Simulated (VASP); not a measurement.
# HfS2 in VASP: notebook

Runs on HfS2. Level: PBE. Tasks: single point.

Everything below comes from runs of VASP 6.6.1. Logs are shortened: lines on timing, memory, paths and dates and some standing lists are left out, and cuts for length are marked.

### Step 1. The cell of the first run

The cell holds a slab with vacuum, 3 atoms: a = 3.651 Å, b = 3.651 Å, c = 11.893 Å, α = 90.00°, β = 90.00°, γ = 120.00°.

### Step 2. Single point, PBE

Input file INCAR:

```
  PREC = Accurate
  ENCUT = 400
  EDIFF = 1E-6
  ISMEAR = 0
  SIGMA = 0.02
  LREAL = F
  LASPH = T
  NELM = 120
  ALGO = Normal
  ISIF = 2
  LWAVE = F
  LCHARG = F
  LDIPOL = T
  IDIPOL = 3
  DIPOL = 0.5 0.5 0.500
  GGA = PE
  NBANDS = 18
  GGA_COMPAT = F
  NELMDL = -8
```

Input file KPOINTS:

```
regular mesh
0
Gamma
  12 12 1
```

Input file POSCAR:

```
HfS2
1.0
    3.6514994950      0.0000000000      0.0000000000
   -1.8257497480      3.1622913250      0.0000000000
    0.0000000000      0.0000000000     11.8932442430
S Hf
2 1
Direct
    0.6666666667      0.3333333333      0.3783660629
    0.3333333333      0.6666666667      0.6216339371
    0.0000000000      0.0000000000      0.5000000000
```

Potentials or basis: VASP PAW PBE potentials, release 64 (S, Hf_pv).

Run with:

```console
$ cat potpaw_PBE.64/S/POTCAR potpaw_PBE.64/Hf_pv/POTCAR > POTCAR
$ mpirun -np 1 vasp_std > vasp.out
```

OUTCAR:

```text
PREC = Accurate
   ENCUT = 400
   EDIFF = 1E-6
   ISMEAR = 0
   LREAL = F
   LASPH = T
   NELM = 120
   ISIF = 2
   GGA = PE
   NELMDL = -8

 ion  position               nearest neighbor table
   1  0.667  0.333  0.378-   3 2.56   3 2.56   3 2.56
   2  0.333  0.667  0.622-   3 2.56   3 2.56   3 2.56
   3  0.000  0.000  0.500-   1 2.56   2 2.56   1 2.56   2 2.56   1 2.56   2 2.56

  LATTYP: Found a hexagonal cell.
 ALAT       =     3.6514994950
 C/A-ratio  =     3.2570850028

  Lattice vectors:

 A1 = (   3.6514994950,   0.0000000000,   0.0000000000)
 A2 = (  -1.8257497480,   3.1622913250,   0.0000000000)
 A3 = (   0.0000000000,   0.0000000000,  11.8932442430)

Analysis of symmetry for initial positions (statically):
=====================================================================
 Subroutine PRICEL returns:
 Original cell was already a primitive cell.

 Routine SETGRP: Setting up the symmetry group for a
 hexagonal supercell.

 Subroutine GETGRP returns: Found 12 space group operations
 (whereof 12 operations were pure point group operations)
 out of a pool of 24 trial point group operations.

The static configuration has the point symmetry D_3d.

Analysis of symmetry for dynamics (positions and initial velocities):
=====================================================================
 Subroutine PRICEL returns:
 Original cell was already a primitive cell.

 Routine SETGRP: Setting up the symmetry group for a
 hexagonal supercell.

 Subroutine GETGRP returns: Found 12 space group operations
 (whereof 12 operations were pure point group operations)
 out of a pool of 24 trial point group operations.

The dynamic configuration has the point symmetry D_3d.

 Subroutine INISYM returns: Found 12 space group operations
 (whereof 12 operations are pure point group operations),
 and found     1 'primitive' translations

----------------------------------------------------------------------------------------

                                     Primitive cell

  volume of cell :     137.3325

  direct lattice vectors                    reciprocal lattice vectors
     3.651499495  0.000000000  0.000000000     0.273860095  0.158113200  0.000000000
    -1.825749748  3.162291325  0.000000000     0.000000000  0.316226400  0.000000000
     0.000000000  0.000000000 11.893244243     0.000000000  0.000000000  0.084081347

  length of vectors
     3.651499495  3.651499496 11.893244243     0.316226400  0.316226400  0.084081347

  position of ions in fractional coordinates (direct lattice)
     0.666666667  0.333333333  0.378366063
     0.333333333  0.666666667  0.621633937
     0.000000000  0.000000000  0.500000000

  ion indices of the primitive-cell ions
   primitive index   ion index
                 1           1
                 2           2
                 3           3

----------------------------------------------------------------------------------------

 KPOINTS: regular mesh

Automatic generation of k-mesh.
 Grid dimensions read from file:
 generate k-points for:   12   12    1

 Generating k-lattice:

  Cartesian coordinates                     Fractional coordinates (reciprocal lattice)
     0.022821675  0.013176100  0.000000000     0.083333333 -0.000000000  0.000000000
     0.000000000  0.026352200  0.000000000     0.000000000  0.083333333  0.000000000
     0.000000000  0.000000000  0.084081347     0.000000000  0.000000000  1.000000000

  Length of vectors
     0.026352200  0.026352200  0.084081347

  Shift w.r.t. Gamma in fractional coordinates (k-lattice)
     0.000000000  0.000000000  0.000000000

 Subroutine IBZKPT returns following result:
 ===========================================

 Found     19 irreducible k-points:

 Following reciprocal coordinates:
            Coordinates               Weight
  0.000000  0.000000  0.000000      1.000000
  0.083333 -0.000000  0.000000      6.000000
  0.166667 -0.000000  0.000000      6.000000
  0.250000  0.000000  0.000000      6.000000
  0.333333 -0.000000  0.000000      6.000000
  0.416667  0.000000  0.000000      6.000000
[... 11 lines left out ...]
  0.333333  0.250000  0.000000     12.000000
  0.333333  0.333333  0.000000      2.000000
   k-points           NKPTS =     19   k-points in BZ     NKDIM =     19   number of bands    NBANDS=     18
   number of dos      NEDOS =    301   number of ions     NIONS =      3
   total plane-waves  NPLWV =  46080
   dimension x,y,z NGX =    24 NGY =   24 NGZ =   80
   dimension x,y,z NGXF=    48 NGYF=   48 NGZF=  160
   ions per type =               2   1
   NGX,Y,Z   is equivalent  to a cutoff of  10.93, 10.93, 11.18 a.u.
   NGXF,Y,Z  is equivalent  to a cutoff of  21.85, 21.85, 22.37 a.u.
 SYSTEM =  unknown system
   PREC   = accura    normal or accurate (medium, high low for compatibility)
   ISTART =      0    job   : 0-new  1-cont  2-samecut
   ICHARG =      2    charge: 1-file 2-atom 10-const
   ISPIN  =      1    spin polarized calculation?
   LNONCOLLINEAR =      F non collinear calculations
   LSORBIT =      F    spin-orbit coupling
   LASPH  =      T    aspherical Exc in radial PAW
   ENCUT  =  400.0 eV  29.40 Ry    5.42 a.u.   5.95  5.95 19.39*2*pi/ulx,y,z
   NELM   =    120;   NELMIN=  2; NELMDL= -8     # of ELM steps
   EDIFF  = 0.1E-05   stopping-criterion for ELM
   LREAL  =      F    real-space projection
   EDIFFG = 0.1E-04   stopping-criterion for IOM
   NSW    =      0    number of steps for IOM
   IBRION =     -1    ionic relax: 0-MD 1-quasi-New 2-CG
   NFREE  =      0    steps in history (QN), initial steepest desc. (CG)
   ISIF   =      2    stress and relaxation
   ISYM   =      2    0-nonsym 1-usesym 2-fastsym
   POTIM  = 0.5000    time-step for ionic-motion
   TEBEG  =    0.0;   TEEND  =   0.0 temperature during run
   PSTRESS=    0.0 pullay stress
   NELECT =      22.0000    total number of electrons
   NUPDOWN=      -1.0000    fix difference up-down
   EMIN   =  10.00;   EMAX   =-10.00  energy-range for DOS
   EFERMI =   0.00;   METHOD = LEGACY
   ISMEAR =     0;   SIGMA  =   0.02  broadening in eV -4-tet -1-fermi 0-gaus
   EFERMI_NEDOS =   21; number of points for ismear=-14 and -15
   IALGO  =     38    algorithm
   IMIX   =      4    mixing-type and parameters
     AMIX     =   0.40;   BMIX     =  1.00
     AMIX_MAG =   1.60;   BMIX_MAG =  1.00
  volume/ion in A,a.u.               =      45.78       308.92
  Fermi-wavevector in a.u.,A,eV,Ry     =   0.889115  1.680184 10.755751  0.790525
  Thomas-Fermi vector in A             =   2.010633
   LORBIT       =      0    0 simple, 1 ext, 2 COOP (PROOUT), +10 PAW based schemes
   GGA     = PE    functional components
   LHFCALC =     F    Hartree Fock is set to
   AEXX    =    0.0000 exact exchange contribution
   IVDW    =     0    specifies the selected vdW correction
   LEPSILON=     F    determine dielectric tensor
   LRPA    =     F    only Hartree local field effects (RPA)
 non-spin polarized calculation
 Gauss-broadening in eV      SIGMA  =   0.02
  energy-cutoff  :      400.00
  volume of cell :      137.33
 maximum number of plane-waves:      2526
 NGX is ok and might be reduce to    24

 number of electron      21.9999996 magnetization

 dipolmoment           0.000000      0.000000     -0.000000 electrons x Angstroem

 Free energy of the ion-electron system (eV)
  ---------------------------------------------------
  ext. energy  EPLUGINS =         0.00000000
  ---------------------------------------------------
  free energy    TOTEN  =       -22.92253395 eV

  energy without entropy =      -22.92253395  energy(sigma->0) =      -22.92253395

 E-fermi :  -1.6469     XC(G=0):  -5.4722

 val. band max:       -1.7441449423   @ k =   0.0000   0.0000   0.0000
 cond. band min:      -0.4248141210   @ k =   0.5000   0.0000   0.0000
 fundamental gap:      1.3193308213
 Fermi energy:        -1.6468775435

 k-point     1 :       0.0000    0.0000    0.0000
  band No.  band energies     occupation
      1     -32.4204      2.00000
      2     -32.3120      2.00000
      3     -32.3120      2.00000
      4     -14.4822      2.00000
      5     -13.1117      2.00000
      6      -5.7246      2.00000
[... 10 lines left out ...]
     17       3.9794      0.00000
     18       4.3817      0.00000

 k-point     2 :       0.0833   -0.0000    0.0000
  band No.  band energies     occupation
      1     -32.4181      2.00000
      2     -32.3242      2.00000
      3     -32.3148      2.00000
      4     -14.4042      2.00000
      5     -13.1171      2.00000
      6      -5.6386      2.00000
[... 10 lines left out ...]
     17       3.9342      0.00000
     18       4.8692      0.00000

 k-point     3 :       0.1667   -0.0000    0.0000
  band No.  band energies     occupation
      1     -32.4118      2.00000
      2     -32.3572      2.00000
      3     -32.3223      2.00000
      4     -14.1848      2.00000
      5     -13.1312      2.00000
      6      -5.4097      2.00000
[... 10 lines left out ...]
     17       4.2182      0.00000
     18       5.5382      0.00000

 k-point     4 :       0.2500    0.0000    0.0000
  band No.  band energies     occupation
      1     -32.4055      2.00000
      2     -32.3995      2.00000
      3     -32.3324      2.00000
      4     -13.8713      2.00000
      5     -13.1433      2.00000
      6      -5.2757      2.00000
[... 270 lines left out ...]
      4     -13.1782      2.00000
      5     -13.1425      2.00000
      6      -5.6356      2.00000
[... 10 lines left out ...]
     17       6.0748      0.00000
     18       6.4679      0.00000

 k-point    18 :       0.3333    0.2500    0.0000
  band No.  band energies     occupation
      1     -32.4573      2.00000
      2     -32.4059      2.00000
      3     -32.3825      2.00000
      4     -13.1478      2.00000
      5     -13.0294      2.00000
      6      -5.7130      2.00000
[... 10 lines left out ...]
     17       6.0880      0.00000
     18       6.5830      0.00000

 k-point    19 :       0.3333    0.3333    0.0000
  band No.  band energies     occupation
      1     -32.4352      2.00000
      2     -32.4352      2.00000
      3     -32.3815      2.00000
      4     -13.0631      2.00000
      5     -13.0631      2.00000
      6      -5.4126      2.00000
[... 10 lines left out ...]
     17       6.1920      0.00000
     18       7.4493      0.00000

------------------------ aborting loop because EDIFF is reached ----------------------------------------

 vacuum level on the upper side and lower side of the slab       (xc-potential included)        -0.369        -0.369

  FORCE on cell =-STRESS in cart. coord.  units (eV):
  Direction    XX          YY          ZZ          XY          YZ          ZX
  --------------------------------------------------------------------------------------
  -------------------------------------------------------------------------------------
  Total       -0.2633664     -0.2633664     -0.2102128      0.0000000     -0.0000000      0.0000000
  in kB       -3.0725402     -3.0725402     -2.4524283      0.0000000     -0.0000000      0.0000000
  external PRESSURE =      -2.8658362 kB  Pullay stress =       0.0000000 kB

 VOLUME and BASIS-vectors are now :
 -----------------------------------------------------------------------------
  energy-cutoff  :      400.00
  volume of cell :      137.33
      direct lattice vectors                 reciprocal lattice vectors
     3.651499495  0.000000000  0.000000000     0.273860095  0.158113200  0.000000000
    -1.825749748  3.162291325  0.000000000     0.000000000  0.316226400  0.000000000
     0.000000000  0.000000000 11.893244243     0.000000000  0.000000000  0.084081347

 POSITION                                       TOTAL-FORCE (eV/Angst)
 -----------------------------------------------------------------------------------
      1.82575      1.05410      4.50000         0.000000     -0.000000      0.064558
     -0.00000      2.10819      7.39324         0.000000     -0.000000     -0.064558
      0.00000      0.00000      5.94662        -0.000000      0.000000      0.000000
 -----------------------------------------------------------------------------------
    total drift:                               -0.000000      0.000000     -0.000000

  FREE ENERGIE OF THE ION-ELECTRON SYSTEM (eV)
  ---------------------------------------------------
  free  energy   TOTEN  =       -22.9225339524 eV

  energy  without entropy=      -22.9225339524  energy(sigma->0) =      -22.92253395

 vacuum level on the upper side and lower side of the slab         4.307         4.307
```

Run time: 66 s. Hardware: 1 thread of Intel Xeon 8481C, shared host; peak memory 0.2 GiB.

What came out:

- Free energy: -22.9225 eV
- Largest force: 0.065 eV/Å
- Band gap on the k mesh: 1.32 eV (least direct gap 2.09 eV)

Forces on the atoms (eV/Å):
```
S    0.000  0.000  0.065
S    0.000  0.000 -0.065
Hf   0.000  0.000  0.000
```

Caveat: spin-orbit coupling is left out, which moves the levels of the heavy elements.

### Step 3. Single point, PBE

This run uses another cell than the first one.

Input file INCAR:

```
SYSTEM = HfS2
PREC = Accurate
ENCUT = 400
EDIFF = 1E-6
ISMEAR = 0
SIGMA = 0.02
LREAL = .False.
LASPH = .True.
NELM = 120
ALGO = Normal
ISIF = 2
LWAVE = .False.
LCHARG = .False.
LDIPOL = .True.
IDIPOL = 3
DIPOL = 0.5 0.5 0.500
GGA = PE
NBANDS = 18
GGA_COMPAT = .False.
NELMDL = -8
```

Input file KPOINTS:

```
regular mesh
0
Gamma
  12 12 1
  0 0 0
```

Input file POSCAR:

```
HfS2
1.0
    3.6396641790      0.0000000000      0.0000000000
   -1.8198320900      3.1520416410      0.0000000000
    0.0000000000      0.0000000000     25.8078995490
S Hf
2 1
Direct
    0.6666666667      0.3333333333      0.4437391298
    0.3333333333      0.6666666667      0.5562608702
    0.0000000000      0.0000000000      0.5000000000
```

Potentials or basis: VASP PAW PBE potentials, release 64 (S, Hf_pv).

Run with:

```console
$ cat potpaw_PBE.64/S/POTCAR potpaw_PBE.64/Hf_pv/POTCAR > POTCAR
$ mpirun -np 1 vasp_std > vasp.out
```

OUTCAR:

```text
SYSTEM = HfS2
   PREC = Accurate
   ENCUT = 400
   EDIFF = 1E-6
   ISMEAR = 0
   LREAL = .False.
   LASPH = .True.
   NELM = 120
   ISIF = 2
   GGA = PE
   NELMDL = -8

 ion  position               nearest neighbor table
   1  0.667  0.333  0.444-   3 2.55   3 2.55   3 2.55
   2  0.333  0.667  0.556-   3 2.55   3 2.55   3 2.55
   3  0.000  0.000  0.500-   1 2.55   2 2.55   1 2.55   2 2.55   1 2.55   2 2.55

  LATTYP: Found a hexagonal cell.
 ALAT       =     3.6396641790
[... 592 lines left out ...]
  Direction    XX          YY          ZZ          XY          YZ          ZX
  --------------------------------------------------------------------------------------
  -------------------------------------------------------------------------------------
  Total       -0.0394033     -0.0394033     -0.2129346      0.0000000      0.0000000     -0.0000000
  in kB       -0.2132248     -0.2132248     -1.1522609      0.0000000      0.0000000     -0.0000000
  external PRESSURE =      -0.5262368 kB  Pullay stress =       0.0000000 kB

 VOLUME and BASIS-vectors are now :
 -----------------------------------------------------------------------------
  energy-cutoff  :      400.00
  volume of cell :      296.08
      direct lattice vectors                 reciprocal lattice vectors
     3.639664179  0.000000000  0.000000000     0.274750623  0.158627346  0.000000000
    -1.819832090  3.152041641  0.000000000     0.000000000  0.317254692  0.000000000
     0.000000000  0.000000000 25.807899549     0.000000000  0.000000000  0.038747826

 POSITION                                       TOTAL-FORCE (eV/Angst)
 -----------------------------------------------------------------------------------
      1.81983      1.05068     11.45197         0.000000      0.000000      0.064563
     -0.00000      2.10136     14.35592        -0.000000     -0.000000     -0.064563
      0.00000      0.00000     12.90395         0.000000     -0.000000      0.000000
 -----------------------------------------------------------------------------------
    total drift:                               -0.000000      0.000000     -0.000000

  FREE ENERGIE OF THE ION-ELECTRON SYSTEM (eV)
  ---------------------------------------------------
  free  energy   TOTEN  =       -22.9222486312 eV

  energy  without entropy=      -22.9222486312  energy(sigma->0) =      -22.92224863

 vacuum level on the upper side and lower side of the slab         2.147         2.147
```

OSZICAR:

```text
N       E                     dE             d eps       ncg     rms          rms(c)
DAV:   1     0.971846825808E+02    0.97185E+02   -0.84680E+03   860   0.715E+02
DAV:   2    -0.127474216352E+02   -0.10993E+03   -0.10708E+03   902   0.158E+02
DAV:   3    -0.246059668159E+02   -0.11859E+02   -0.11810E+02   956   0.513E+01
[... 17 lines left out ...]
DAV:  21    -0.229222222090E+02   -0.45258E-04   -0.22250E-06   798   0.498E-03    0.104E-02
DAV:  22    -0.229222372804E+02   -0.15071E-04   -0.33776E-07   750   0.219E-03    0.121E-03
DAV:  23    -0.229222441195E+02   -0.68391E-05   -0.14801E-07   752   0.122E-03    0.501E-04
DAV:  24    -0.229222480050E+02   -0.38856E-05   -0.11705E-07   742   0.893E-04    0.130E-04
DAV:  25    -0.229222486312E+02   -0.62616E-06   -0.10814E-08   796   0.317E-04
   1 F= -.22922249E+02 E0= -.22922249E+02  d E =-.151097E-43
```

It took 2.2 min on 1 thread of Intel Xeon (Emerald Rapids), shared host; peak memory 0.3 GiB.

What came out:

```
Free energy            : -22.9222 eV
Largest force          : 0.065 eV/Å
Band gap on the k mesh : 1.28 eV (least direct gap 2.09 eV)
```

Forces in eV/Å, atoms in the order of the input:
```
S    0.000  0.000  0.065
S    0.000  0.000 -0.065
Hf   0.000  0.000  0.000
```

Levels at points of the mesh, in eV from the valence-band top:
| k point | band 9 | band 10 | band 11 | band 12 | band 13 | band 14 |
| --- | --- | --- | --- | --- | --- | --- |
| (0.00, 0.00, 0.00) | -0.87 | 0.00 | 0.00 | 2.09 | 2.09 | 2.80 |
| (0.50, 0.00, 0.00) | -2.26 | -1.27 | -1.04 | 1.28 | 4.12 | 4.19 |

Caveat: spin-orbit coupling is left out, which moves the levels of the heavy elements.
